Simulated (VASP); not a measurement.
# W (Im-3m) in VASP: notebook

The runs below take W through single point, relaxation of cell and atoms, with LDA.

All numbers are computed with VASP 6.6.1; they aren't measurements. Logs are shortened: lines on timing, memory, paths and dates and some standing lists are left out, and cuts for length are marked.

**1. The cell of the first run**

It takes space group Im-3m (No. 229, cubic). The conventional cell has a = 3.135 Å, b = 3.135 Å, c = 3.135 Å, α = 90.00°, β = 90.00°, γ = 90.00°. Within 3.6 Å of W (site symmetry m-3m) lie 14 W at 2.72 to 3.14 Å.

**2. Single point, LDA**

Contents of INCAR:

```
SYSTEM = W
PREC = Accurate
ENCUT = 500
EDIFF = 1E-6
ISMEAR = -1
SIGMA = 0.15
LREAL = .False.
LASPH = .True.
NELM = 120
ALGO = Normal
ISIF = 2
LWAVE = .False.
LCHARG = .False.
GGA = CA
NBANDS = 13
GGA_COMPAT = .False.
```

Contents of KPOINTS:

```
Automatic mesh
0
Gamma
  16 16 16
  0 0 0
```

Contents of POSCAR:

```
W
1.0
   -1.5676922786      1.5676922786      1.5676922786
    1.5676922786     -1.5676922786      1.5676922786
    1.5676922786      1.5676922786     -1.5676922786
W
1
Direct
    0.0000000000      0.0000000000      0.0000000000
```

Potentials or basis: VASP PAW LDA potentials, release 64 (W_sv).

Command:

```sh
> cat potpaw_LDA.64/W_sv/POTCAR > POTCAR
> mpirun -np 1 vasp_std > vasp.out
```

OUTCAR:

```text
SYSTEM = W
   PREC = Accurate
   ENCUT = 500
   EDIFF = 1E-6
   ISMEAR = -1
   LREAL = .False.
   LASPH = .True.
   NELM = 120
   ISIF = 2
   GGA = CA

 ion  position               nearest neighbor table
   1  0.000  0.000  0.000-

  LATTYP: Found a body centered cubic cell.
 ALAT       =     3.1353845572

  Lattice vectors:

 A1 = (  -1.5676922786,   1.5676922786,   1.5676922786)
 A2 = (   1.5676922786,  -1.5676922786,   1.5676922786)
 A3 = (   1.5676922786,   1.5676922786,  -1.5676922786)

Analysis of symmetry for initial positions (statically):
=====================================================================
 Subroutine PRICEL returns:
 Original cell was already a primitive cell.

 Routine SETGRP: Setting up the symmetry group for a
 body centered cubic supercell.

 Subroutine GETGRP returns: Found 48 space group operations
 (whereof 48 operations were pure point group operations)
 out of a pool of 48 trial point group operations.

The static configuration has the point symmetry O_h .

Analysis of symmetry for dynamics (positions and initial velocities):
=====================================================================
 Subroutine PRICEL returns:
 Original cell was already a primitive cell.

 Routine SETGRP: Setting up the symmetry group for a
 body centered cubic supercell.

 Subroutine GETGRP returns: Found 48 space group operations
 (whereof 48 operations were pure point group operations)
 out of a pool of 48 trial point group operations.

The dynamic configuration has the point symmetry O_h .

 Subroutine INISYM returns: Found 48 space group operations
 (whereof 48 operations are pure point group operations),
 and found     1 'primitive' translations

----------------------------------------------------------------------------------------

                                     Primitive cell

  volume of cell :      15.4114

  direct lattice vectors                    reciprocal lattice vectors
    -1.567692279  1.567692279  1.567692279     0.000000000  0.318940143  0.318940143
     1.567692279 -1.567692279  1.567692279     0.318940143  0.000000000  0.318940143
     1.567692279  1.567692279 -1.567692279     0.318940143  0.318940143  0.000000000

  length of vectors
     2.715322677  2.715322677  2.715322677     0.451049476  0.451049476  0.451049476

  position of ions in fractional coordinates (direct lattice)
     0.000000000  0.000000000  0.000000000

[... 81 lines left out ...]
   ISIF   =      2    stress and relaxation
   ISYM   =      2    0-nonsym 1-usesym 2-fastsym
   POTIM  = 0.5000    time-step for ionic-motion
   TEBEG  =    0.0;   TEEND  =   0.0 temperature during run
   PSTRESS=    0.0 pullay stress
   NELECT =      14.0000    total number of electrons
   NUPDOWN=      -1.0000    fix difference up-down
   EMIN   =  10.00;   EMAX   =-10.00  energy-range for DOS
   EFERMI =   0.00;   METHOD = LEGACY
   ISMEAR =    -1;   SIGMA  =   0.15  broadening in eV -4-tet -1-fermi 0-gaus
   EFERMI_NEDOS =   21; number of points for ismear=-14 and -15
   IALGO  =     38    algorithm
   IMIX   =      4    mixing-type and parameters
     AMIX     =   0.40;   BMIX     =  1.00
     AMIX_MAG =   1.60;   BMIX_MAG =  1.00
  volume/ion in A,a.u.               =      15.41       104.00
  Fermi-wavevector in a.u.,A,eV,Ry     =   1.585514  2.996187 34.203060  2.513854
  Thomas-Fermi vector in A             =   2.684967
   LORBIT       =      0    0 simple, 1 ext, 2 COOP (PROOUT), +10 PAW based schemes
   GGA     = CA    functional components
   LHFCALC =     F    Hartree Fock is set to
   AEXX    =    0.0000 exact exchange contribution
   IVDW    =     0    specifies the selected vdW correction
   LEPSILON=     F    determine dielectric tensor
   LRPA    =     F    only Hartree local field effects (RPA)
 non-spin polarized calculation
  energy-cutoff  :      500.00
  volume of cell :       15.41
 maximum number of plane-waves:       403
   NGX =  9   NGY =  9   NGZ =  9

 number of electron      14.0000004 magnetization

 Free energy of the ion-electron system (eV)
  ---------------------------------------------------
  ext. energy  EPLUGINS =         0.00000000
  ---------------------------------------------------
  free energy    TOTEN  =       -14.12545556 eV

  energy without entropy =      -14.09234798  energy(sigma->0) =      -14.10890177

 E-fermi :  11.7245     XC(G=0): -13.9879

 val. band max:       11.7150451215   @ k =  -0.1250   0.1875   0.0625
 cond. band min:      11.7543099293   @ k =  -0.2500   0.2500   0.1250
 fundamental gap:      0.0392648078
 Fermi energy:        11.7245075891

 k-point     1 :       0.0000    0.0000    0.0000
  band No.  band energies     occupation
      1     -61.9768      2.00000
      2     -25.7398      2.00000
      3     -25.7398      2.00000
      4     -25.7398      2.00000
      5       2.0360      2.00000
      6      10.4256      1.99965
      7      10.4256      1.99965
      8      10.4256      1.99965
      9      13.9896      0.00000
     10      13.9896      0.00000
     11      26.3709      0.00000
     12      26.3709      0.00000
     13      26.3709      0.00000
[... 354 lines left out ...]
  band No.  band energies     occupation
      1     -61.8381      2.00000
      2     -26.8714      2.00000
      3     -26.2108      2.00000
      4     -25.8649      2.00000
      5       6.3327      2.00000
      6       8.4908      2.00000
      7       9.4009      2.00000
      8      13.2994      0.00006
      9      14.8961      0.00000
     10      17.2629      0.00000
     11      24.5749      0.00000
     12      27.3777      0.00000
     13      29.3327      0.00000

 [... further k-points ...]

------------------------ aborting loop because EDIFF is reached ----------------------------------------

  FORCE on cell =-STRESS in cart. coord.  units (eV):
  Direction    XX          YY          ZZ          XY          YZ          ZX
  --------------------------------------------------------------------------------------
  -------------------------------------------------------------------------------------
  Total        0.1807160      0.1807160      0.1807160      0.0000000      0.0000000     -0.0000000
  in kB       18.7873158     18.7873158     18.7873158      0.0000000      0.0000000     -0.0000000
  external PRESSURE =      18.7873158 kB  Pullay stress =       0.0000000 kB

 VOLUME and BASIS-vectors are now :
 -----------------------------------------------------------------------------
  energy-cutoff  :      500.00
  volume of cell :       15.41
      direct lattice vectors                 reciprocal lattice vectors
    -1.567692279  1.567692279  1.567692279     0.000000000  0.318940143  0.318940143
     1.567692279 -1.567692279  1.567692279     0.318940143  0.000000000  0.318940143
     1.567692279  1.567692279 -1.567692279     0.318940143  0.318940143  0.000000000

 POSITION                                       TOTAL-FORCE (eV/Angst)
 -----------------------------------------------------------------------------------
      0.00000      0.00000      0.00000        -0.000000      0.000000      0.000000
 -----------------------------------------------------------------------------------
    total drift:                                0.000000     -0.000000     -0.000000

  FREE ENERGIE OF THE ION-ELECTRON SYSTEM (eV)
  ---------------------------------------------------
  free  energy   TOTEN  =       -14.1254555572 eV

  energy  without entropy=      -14.0923479833  energy(sigma->0) =      -14.10890177
```

Run time: 24 s. Hardware: 1 thread of Intel Xeon 8481C, shared host; peak memory 0.14 GiB.

Results:

| Quantity | Value |
| --- | --- |
| Free energy | -14.1255 eV |
| Pressure | 1.9 GPa |
| Band gap on the k mesh | zero (bands 7 and 8 overlap by 6.66 eV) |

Levels at points of the mesh, in eV from the Fermi level:
```
           k point  band 3  band 4  band 5  band 6  band 7  band 8  band 9  band 10  band 11  band 12
(0.00, 0.00, 0.00)  -37.46  -37.46   -9.69   -1.30   -1.30   -1.30    2.27     2.27    14.65    14.65
(0.50, 0.00, 0.00)  -37.93  -37.47   -6.43   -3.71    0.95    2.19    3.18     6.40    11.56    11.65
(0.50, 0.50, 0.50)  -38.47  -38.47   -6.07   -6.07    5.36    5.36    5.36     8.59     8.59     8.59
```

Caveat: spin-orbit coupling is left out, which moves the levels of the heavy elements.

**3. Relaxation of cell and atoms, LDA**

Contents of INCAR:

```
SYSTEM = W
PREC = Accurate
ENCUT = 500
EDIFF = 1E-7
ISMEAR = -1
SIGMA = 0.15
LREAL = .FALSE.
LASPH = .TRUE.
NELM = 120
ALGO = Normal
ISIF = 3
LWAVE = .FALSE.
LCHARG = .FALSE.
IBRION = 2
NSW = 80
EDIFFG = -0.001
GGA_COMPAT = .FALSE.
NELMIN = 4
```

Contents of KPOINTS:

```
Automatic mesh
0
G
  16 16 16
  0 0 0
```

Contents of POSCAR:

```
W
1.0
   -1.5674691639      1.5674691639      1.5674691639
    1.5674691639     -1.5674691639      1.5674691639
    1.5674691639      1.5674691639     -1.5674691639
W
1
Direct
    0.0000000000      0.0000000000      0.0000000000
```

Potentials or basis: VASP PAW LDA potentials, release 64 (W_sv).

Command:

```sh
> cat potpaw_LDA.64/W_sv/POTCAR > POTCAR
> mpirun -np 1 vasp_std > vasp.out
```

OUTCAR:

```text
SYSTEM = W
   PREC = Accurate
   ENCUT = 500
   EDIFF = 1E-7
   ISMEAR = -1
   LREAL = .FALSE.
   LASPH = .TRUE.
   NELM = 120
   ISIF = 3
   IBRION = 2
   NSW = 80
   EDIFFG = -0.001
   NELMIN = 4

 ion  position               nearest neighbor table
   1  0.000  0.000  0.000-

  LATTYP: Found a body centered cubic cell.
 ALAT       =     3.1349383278

  Lattice vectors:

 A1 = (  -1.5674691639,   1.5674691639,   1.5674691639)
 A2 = (   1.5674691639,  -1.5674691639,   1.5674691639)
 A3 = (   1.5674691639,   1.5674691639,  -1.5674691639)

Analysis of symmetry for initial positions (statically):
=====================================================================
 Subroutine PRICEL returns:
 Original cell was already a primitive cell.

 Routine SETGRP: Setting up the symmetry group for a
 body centered cubic supercell.

 Subroutine GETGRP returns: Found 48 space group operations
 (whereof 48 operations were pure point group operations)
 out of a pool of 48 trial point group operations.

The static configuration has the point symmetry O_h .

Analysis of symmetry for dynamics (positions and initial velocities):
[... 332 lines left out ...]
--------------------------------------- Ionic step       15  -------------------------------------------

 number of electron      14.0000004 magnetization

 Free energy of the ion-electron system (eV)
  ---------------------------------------------------
  ext. energy  EPLUGINS =         0.00000000
  ---------------------------------------------------
  free energy    TOTEN  =       -14.12595208 eV

  energy without entropy =      -14.09272847  energy(sigma->0) =      -14.10934027

 E-fermi :  11.6403     XC(G=0): -13.9565

 val. band max:       11.6327692540   @ k =  -0.1250   0.1875   0.0625
 cond. band min:      11.6744776368   @ k =  -0.2500   0.2500   0.1250
 fundamental gap:      0.0417083828
 Fermi energy:        11.6403248723

 k-point     1 :       0.0000    0.0000    0.0000
  band No.  band energies     occupation
      1     -62.0659      2.00000
      2     -25.8382      2.00000
      3     -25.8382      2.00000
      4     -25.8382      2.00000
      5       1.9829      2.00000
      6      10.3527      1.99963
      7      10.3527      1.99963
      8      10.3527      1.99963
      9      13.8933      0.00000
     10      13.8933      0.00000
     11      26.2763      0.00000
[... 309 lines left out ...]
 k-point    24 :       0.2500    0.1875   -0.0000
  band No.  band energies     occupation
      1     -61.9305      2.00000
      2     -26.9494      2.00000
      3     -26.3007      2.00000
      4     -25.9609      2.00000
      5       6.2707      2.00000
      6       8.4303      2.00000
      7       9.3268      2.00000
      8      13.2078      0.00006
      9      14.7885      0.00000
     10      17.1380      0.00000
     11      24.4270      0.00000

 [... further k-points ...]

------------------------ aborting loop because EDIFF is reached ----------------------------------------

  FORCE on cell =-STRESS in cart. coord.  units (eV):
  Direction    XX          YY          ZZ          XY          YZ          ZX
  --------------------------------------------------------------------------------------
  -------------------------------------------------------------------------------------
  Total       -0.0006384     -0.0006384     -0.0006384      0.0000000      0.0000000      0.0000000
  in kB       -0.0660059     -0.0660059     -0.0660059      0.0000000      0.0000000      0.0000000
  external PRESSURE =      -0.0660059 kB  Pullay stress =       0.0000000 kB
[... 16 lines left out ...]
  FREE ENERGIE OF THE ION-ELECTRON SYSTEM (eV)
  ---------------------------------------------------
  free  energy   TOTEN  =       -14.1259520774 eV

  energy  without entropy=      -14.0927284690  energy(sigma->0) =      -14.10934027

 reached required accuracy - stopping structural energy minimisation
```

OSZICAR:

```text
N       E                     dE             d eps       ncg     rms          rms(c)
DAV:   1     0.737051852676E+02    0.73705E+02   -0.77498E+03  3198   0.141E+03
DAV:   2    -0.131982077691E+02   -0.86903E+02   -0.83976E+02  3457   0.328E+02
DAV:   3    -0.147755423659E+02   -0.15773E+01   -0.15623E+01  3632   0.432E+01
[... 92 lines left out ...]
       N       E                     dE             d eps       ncg     rms          rms(c)
DAV:   1    -0.141259524731E+02   -0.40061E-06   -0.92548E-06  3292   0.486E-02    0.839E-03
DAV:   2    -0.141259521386E+02    0.33444E-06   -0.50159E-07  3262   0.978E-03    0.187E-03
DAV:   3    -0.141259520789E+02    0.59766E-07   -0.15366E-07  2212   0.534E-03    0.148E-03
DAV:   4    -0.141259520774E+02    0.14406E-08   -0.76163E-09  1598   0.123E-03
  15 F= -.14125952E+02 E0= -.14109340E+02  d E =-.108431E-06
```

Run time: 1.9 min. Hardware: 1 thread of Intel Xeon 8481C, shared host; peak memory 0.14 GiB.

Results:

```
Free energy                           : -14.1260 eV
Relaxed volume                        : 15.50 Å³/atom
Relaxed cell                          : a = 2.720 Å, b = 2.720 Å, c = 2.720 Å, α = 109.47°, β = 109.47°, γ = 109.47°
Space group after relaxing (to 0.1 Å) : Im-3m (No. 229)
Energy gained by relaxing             : 0.6 meV/atom
Ionic steps                           : 15
Pressure after relaxing               : 0.0 GPa
Band gap on the k mesh                : zero (bands 7 and 8 overlap by 6.61 eV)
```

The path:
```tsv
step	energy change (eV)	largest force (eV/Å)	pressure (GPa)	volume (Å³)
1	0.0000	0.0000	2.02	15.40
2	0.0072	0.0000	-7.08	15.84
3	-0.0006	0.0000	-0.05	15.50
4	-0.0006	0.0000	0.03	15.50
5	-0.0006	0.0000	0.03	15.50
6	-0.0006	0.0000	0.03	15.50
7	-0.0006	0.0000	0.03	15.50
8	-0.0006	0.0000	0.03	15.50
9	-0.0006	0.0000	0.03	15.50
10	-0.0006	0.0000	0.03	15.50
11	-0.0006	0.0000	0.03	15.50
12	-0.0006	0.0000	0.02	15.50
13	-0.0006	0.0000	0.02	15.50
14	-0.0006	0.0000	0.01	15.50
15	-0.0006	0.0000	-0.01	15.50
```

Final structure:
```
W
1.0
    -1.57059    1.57059    1.57059
     1.57059   -1.57059    1.57059
     1.57059    1.57059   -1.57059
W
1
Direct
  0.00000 0.00000 0.00000
```

Levels at points of the mesh, in eV from the Fermi level:
```tsv
k point	band 4	band 5	band 6	band 7	band 8	band 9	band 10	band 11
(0.00, 0.00, 0.00)	-37.48	-9.66	-1.29	-1.29	-1.29	2.25	2.25	14.64
(0.50, 0.00, 0.00)	-37.49	-6.39	-3.68	0.93	2.17	3.16	6.35	11.47
(0.50, 0.50, 0.50)	-38.46	-6.02	-6.02	5.32	5.32	5.32	8.55	8.55
```

Caveat: spin-orbit coupling is left out, which moves the levels of the heavy elements.

The gap in the log of VASP goes by the Fermi energy; the results here count the filled bands.